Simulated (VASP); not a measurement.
# ScAl4N (F-43m) in VASP: single point with PBE

Aim: the single point of ScAl4N with PBE.

Program: VASP 6.6.1. These are calculated values, not measurements. Logs are shortened: lines on timing, memory, paths and dates and some standing lists are left out, and cuts for length are marked.

**1. The cell of the first run**

Symmetry: F-43m, No. 216, cubic system. Conventional cell: a = 8.005 Å, b = 8.005 Å, c = 8.005 Å, α = 90.00°, β = 90.00°, γ = 90.00°. Within 4.4 Å of Sc (site symmetry -43m) lie 12 Al at 3.35 Å and 4 N at 3.47 Å. Al (site symmetry 3m) has 1 N at 1.88 Å and 3 Al at 2.59 Å within 2.6 Å. Within 2.5 Å of N (site symmetry -43m) lie 4 Al at 1.88 Å.

The cell was generated, and may not be a known phase.

**2. Single point, PBE, collinear spin, ferromagnetic start**

INCAR

```
PREC     = Accurate       # precision mode
ENCUT    = 600            # plane-wave cutoff, eV
EDIFF    = 1E-6           # SCF threshold, eV
ISMEAR   = 0              # smearing method
SIGMA    = 0.1            # smearing width, eV
LREAL    = F              # projectors in reciprocal space
LASPH    = T              # aspherical terms in the spheres
NELM     = 200            # most SCF steps
ALGO     = Normal         # electronic algorithm
ISIF     = 2              # what is computed and relaxed
LWAVE    = F              # write WAVECAR
LCHARG   = T              # write CHGCAR
ISPIN    = 2              # spin polarisation
MAGMOM   = 0 0 0 0 0 1    # initial moments
LORBIT   = 11             # projections on sites
LMAXMIX  = 4              # l up to which the mixer works
GGA      = PE             # functional
LELF     = T              # ELF
LVHAR    = T            
NBANDS   = 27             # bands
GGA_COMPAT= F
```

KPOINTS

```
Automatic mesh
0
Gamma
  4 4 4
```

POSCAR

```
ScAl4N
1.0
    0.0000000000      4.0023285027      4.0023285027
    4.0023285027      0.0000000000      4.0023285027
    4.0023285027      4.0023285027      0.0000000000
Sc Al N
1 4 1
Direct
    0.2500000000      0.2500000000      0.2500000000
    0.8645966225      0.4062101324      0.8645966225
    0.8645966225      0.8645966225      0.8645966225
    0.4062101324      0.8645966225      0.8645966225
    0.8645966225      0.8645966225      0.4062101324
    0.0000000000      0.0000000000      0.0000000000
```

Potentials or basis: VASP PAW PBE potentials, release 64 (Sc_sv, Al, N).

On the command line:

```bash
cat potpaw_PBE.64/Sc_sv/POTCAR potpaw_PBE.64/Al/POTCAR potpaw_PBE.64/N/POTCAR > POTCAR
mpirun -np 1 vasp_std > vasp.out
```

OUTCAR:

```text
PREC = Accurate
   ENCUT = 600
   EDIFF = 1E-6
   ISMEAR = 0
   LREAL = F
   LASPH = T
   NELM = 200
   ISIF = 2
   ISPIN = 2
   LORBIT = 11
   GGA = PE

 ion  position               nearest neighbor table
   1  0.250  0.250  0.250-   5 3.35   5 3.35   2 3.35   4 3.35   4 3.35   2 3.35   3 3.35   3 3.35
                             3 3.35   2 3.35   4 3.35   5 3.35
   2  0.865  0.406  0.865-   6 1.88   4 2.59   5 2.59   3 2.59   4 3.07   5 3.07   3 3.07   1 3.35
                             1 3.35   1 3.35
   3  0.865  0.865  0.865-   6 1.88   4 2.59   5 2.59   2 2.59   2 3.07   5 3.07   4 3.07   1 3.35
                             1 3.35   1 3.35
   4  0.406  0.865  0.865-   6 1.88   3 2.59   5 2.59   2 2.59   2 3.07   5 3.07   3 3.07   1 3.35
                             1 3.35   1 3.35
   5  0.865  0.865  0.406-   6 1.88   3 2.59   4 2.59   2 2.59   4 3.07   2 3.07   3 3.07   1 3.35
                             1 3.35   1 3.35
   6  0.000  0.000  0.000-   2 1.88   4 1.88   5 1.88   3 1.88

  LATTYP: Found a face centered cubic cell.
 ALAT       =     8.0046570054

  Lattice vectors:

 A1 = (   0.0000000000,   4.0023285027,   4.0023285027)
 A2 = (   4.0023285027,   0.0000000000,   4.0023285027)
 A3 = (   4.0023285027,   4.0023285027,   0.0000000000)

Analysis of symmetry for initial positions (statically):
=====================================================================
 Subroutine PRICEL returns:
 Original cell was already a primitive cell.

 Routine SETGRP: Setting up the symmetry group for a
 face centered cubic supercell.

 Subroutine GETGRP returns: Found 24 space group operations
 (whereof 24 operations were pure point group operations)
 out of a pool of 48 trial point group operations.

The static configuration has the point symmetry T_d .

Analysis of symmetry for dynamics (positions and initial velocities):
=====================================================================
 Subroutine PRICEL returns:
 Original cell was already a primitive cell.

 Routine SETGRP: Setting up the symmetry group for a
 face centered cubic supercell.

 Subroutine GETGRP returns: Found 24 space group operations
 (whereof 24 operations were pure point group operations)
 out of a pool of 48 trial point group operations.

The dynamic configuration has the point symmetry T_d .

Analysis of structural, dynamic, and magnetic symmetry:
=====================================================================
 Subroutine PRICEL returns:
 Original cell was already a primitive cell.

 Routine SETGRP: Setting up the symmetry group for a
 face centered cubic supercell.

 Subroutine GETGRP returns: Found 24 space group operations
 (whereof 24 operations were pure point group operations)
 out of a pool of 48 trial point group operations.

The overall configuration has the point symmetry T_d .

 Subroutine INISYM returns: Found 24 space group operations
 (whereof 24 operations are pure point group operations),
 and found     1 'primitive' translations

----------------------------------------------------------------------------------------

                                     Primitive cell

  volume of cell :     128.2237

  direct lattice vectors                    reciprocal lattice vectors
     0.000000000  4.002328503  4.002328503    -0.124927277  0.124927277  0.124927277
     4.002328503  0.000000000  4.002328503     0.124927277 -0.124927277  0.124927277
     4.002328503  4.002328503  0.000000000     0.124927277  0.124927277 -0.124927277

  length of vectors
     5.660147250  5.660147250  5.660147250     0.216380390  0.216380390  0.216380390

  position of ions in fractional coordinates (direct lattice)
     0.250000000  0.250000000  0.250000000
     0.864596623  0.406210132  0.864596623
     0.864596623  0.864596623  0.864596623
     0.406210132  0.864596623  0.864596623
     0.864596623  0.864596623  0.406210132
     0.000000000  0.000000000  0.000000000

  ion indices of the primitive-cell ions
   primitive index   ion index
                 1           1
                 2           2
                 3           3
                 4           4
                 5           5
                 6           6
[... 34 lines left out ...]
 -0.250000  0.250000  0.000000     12.000000
  0.500000  0.500000  0.000000      3.000000
 -0.250000  0.500000  0.250000      6.000000
   k-points           NKPTS =      8   k-points in BZ     NKDIM =      8   number of bands    NBANDS=     27
   number of dos      NEDOS =    301   number of ions     NIONS =      6
   total plane-waves  NPLWV = 110592
   dimension x,y,z NGX =    48 NGY =   48 NGZ =   48
   dimension x,y,z NGXF=    96 NGYF=   96 NGZF=   96
   ions per type =               1   4   1
   NGX,Y,Z   is equivalent  to a cutoff of  14.10, 14.10, 14.10 a.u.
   NGXF,Y,Z  is equivalent  to a cutoff of  28.20, 28.20, 28.20 a.u.
 SYSTEM =  unknown system
   PREC   = accura    normal or accurate (medium, high low for compatibility)
   ISTART =      0    job   : 0-new  1-cont  2-samecut
   ICHARG =      2    charge: 1-file 2-atom 10-const
   ISPIN  =      2    spin polarized calculation?
   LNONCOLLINEAR =      F non collinear calculations
   LSORBIT =      F    spin-orbit coupling
   LASPH  =      T    aspherical Exc in radial PAW
   ENCUT  =  600.0 eV  44.10 Ry    6.64 a.u.  11.30 11.30 11.30*2*pi/ulx,y,z
   NELM   =    200;   NELMIN=  2; NELMDL= -5     # of ELM steps
   EDIFF  = 0.1E-05   stopping-criterion for ELM
   LREAL  =      F    real-space projection
   EDIFFG = 0.1E-04   stopping-criterion for IOM
   NSW    =      0    number of steps for IOM
   IBRION =     -1    ionic relax: 0-MD 1-quasi-New 2-CG
   NFREE  =      0    steps in history (QN), initial steepest desc. (CG)
   ISIF   =      2    stress and relaxation
   ISYM   =      2    0-nonsym 1-usesym 2-fastsym
   POTIM  = 0.5000    time-step for ionic-motion
   TEBEG  =    0.0;   TEEND  =   0.0 temperature during run
   PSTRESS=    0.0 pullay stress
   NELECT =      28.0000    total number of electrons
   NUPDOWN=      -1.0000    fix difference up-down
   EMIN   =  10.00;   EMAX   =-10.00  energy-range for DOS
   EFERMI =   0.00;   METHOD = LEGACY
   ISMEAR =     0;   SIGMA  =   0.10  broadening in eV -4-tet -1-fermi 0-gaus
   EFERMI_NEDOS =   21; number of points for ismear=-14 and -15
   IALGO  =     38    algorithm
   IMIX   =      4    mixing-type and parameters
     AMIX     =   0.40;   BMIX     =  1.00
     AMIX_MAG =   1.60;   BMIX_MAG =  1.00
  volume/ion in A,a.u.               =      21.37       144.22
  Fermi-wavevector in a.u.,A,eV,Ry     =   0.985836  1.862960 13.223136  0.971873
  Thomas-Fermi vector in A             =   2.117173
   LORBIT       =     11    0 simple, 1 ext, 2 COOP (PROOUT), +10 PAW based schemes
   GGA     = PE    functional components
   LHFCALC =     F    Hartree Fock is set to
   AEXX    =    0.0000 exact exchange contribution
   IVDW    =     0    specifies the selected vdW correction
   LEPSILON=     F    determine dielectric tensor
   LRPA    =     F    only Hartree local field effects (RPA)
 spin polarized calculation
 Gauss-broadening in eV      SIGMA  =   0.10
  energy-cutoff  :      600.00
  volume of cell :      128.22
 maximum number of plane-waves:      4314
 NGX is ok and might be reduce to    48

 number of electron      27.9999999 magnetization       1.1420407

 Free energy of the ion-electron system (eV)
  ---------------------------------------------------
  ext. energy  EPLUGINS =         0.00000000
  ---------------------------------------------------
  free energy    TOTEN  =       -28.79566242 eV

  energy without entropy =      -28.77426461  energy(sigma->0) =      -28.78496351

 E-fermi :   4.4754     XC(G=0):  -8.8860

 val. band max:        4.3755978222   @ k =   0.5000   0.2500   0.0000
 cond. band min:       4.4775815307   @ k =   0.5000   0.0000   0.0000
 fundamental gap:      0.1019837085
 Fermi energy:         4.4753984883

 spin component 1

 k-point     1 :       0.0000    0.0000    0.0000
  band No.  band energies     occupation
      1     -46.2764      1.00000
      2     -24.8757      1.00000
      3     -24.8757      1.00000
      4     -24.8757      1.00000
      5     -12.0554      1.00000
      6      -3.4031      1.00000
[... 221 lines left out ...]
     25       9.5242      0.00000
     26      10.2237      0.00000
 Fermi energy:         4.4753984883

 spin component 2

 k-point     1 :       0.0000    0.0000    0.0000
  band No.  band energies     occupation
      1     -45.9670      1.00000
      2     -24.5614      1.00000
      3     -24.5614      1.00000
      4     -24.5614      1.00000
      5     -11.9995      1.00000
      6      -3.2827      1.00000
[... 221 lines left out ...]
     25       9.6474      0.00000
     26      10.4602      0.00000
 [bands above 26 left out]

------------------------ aborting loop because EDIFF is reached ----------------------------------------

  FORCE on cell =-STRESS in cart. coord.  units (eV):
  Direction    XX          YY          ZZ          XY          YZ          ZX
  --------------------------------------------------------------------------------------
  -------------------------------------------------------------------------------------
  Total        0.2763159      0.2763159      0.2763159      0.0000000      0.0000000      0.0000000
  in kB        3.4526165      3.4526165      3.4526165      0.0000000      0.0000000      0.0000000
  external PRESSURE =       3.4526165 kB  Pullay stress =       0.0000000 kB

 VOLUME and BASIS-vectors are now :
 -----------------------------------------------------------------------------
  energy-cutoff  :      600.00
  volume of cell :      128.22
      direct lattice vectors                 reciprocal lattice vectors
     0.000000000  4.002328503  4.002328503    -0.124927277  0.124927277  0.124927277
     4.002328503  0.000000000  4.002328503     0.124927277 -0.124927277  0.124927277
     4.002328503  4.002328503  0.000000000     0.124927277  0.124927277 -0.124927277

 POSITION                                       TOTAL-FORCE (eV/Angst)
 -----------------------------------------------------------------------------------
      2.00116      2.00116      2.00116        -0.000000     -0.000000     -0.000000
      5.08619      6.92080      5.08619        -0.009795      0.009795     -0.009795
      6.92080      6.92080      6.92080         0.009795      0.009795      0.009795
      6.92080      5.08619      5.08619         0.009795     -0.009795     -0.009795
      5.08619      5.08619      6.92080        -0.009795     -0.009795      0.009795
      0.00000      0.00000      0.00000        -0.000000     -0.000000     -0.000000
 -----------------------------------------------------------------------------------
    total drift:                               -0.000000     -0.000000     -0.000000

  FREE ENERGIE OF THE ION-ELECTRON SYSTEM (eV)
  ---------------------------------------------------
  free  energy   TOTEN  =       -28.7956624158 eV

  energy  without entropy=      -28.7742646069  energy(sigma->0) =      -28.78496351

 total charge

# of ion       s       p       d       tot
------------------------------------------
    1        2.233   6.056   0.905   9.194
    2        0.415   0.380   0.000   0.795
    3        0.415   0.380   0.000   0.795
    4        0.415   0.380   0.000   0.795
    5        0.415   0.380   0.000   0.795
    6        1.277   2.553   0.000   3.830
--------------------------------------------------
tot          5.172  10.128   0.905  16.204

 magnetization (x)

# of ion       s       p       d       tot
------------------------------------------
    1        0.005   0.029   0.333   0.367
    2        0.002   0.019   0.000   0.021
    3        0.002   0.019   0.000   0.021
    4        0.002   0.019   0.000   0.021
    5        0.002   0.019   0.000   0.021
    6        0.011   0.018   0.000   0.029
--------------------------------------------------
tot          0.025   0.124   0.333   0.482
```

It took 1.7 min on 1 thread of Intel Xeon 8481C, shared host; peak memory 0.42 GiB.

What came out:

```yaml
Free_energy: -28.7957 eV
Pressure: 0.3 GPa
Largest_force: 0.017 eV/Å
Net_moment: 1.14 μB per cell
Site_moments: Sc +0.37; Al +0.02; N +0.03 μB
Valence_electrons_inside_the_program's_atomic_spheres: Sc 9.19; Al 0.80; N 3.83
```

Forces on the atoms (eV/Å):
```
Sc   0.000  0.000  0.000
Al  -0.010  0.010 -0.010
Al   0.010  0.010  0.010
Al   0.010 -0.010 -0.010
Al  -0.010 -0.010  0.010
N    0.000  0.000  0.000
```

Caveat: a moment this small can come from the mesh or the smearing.
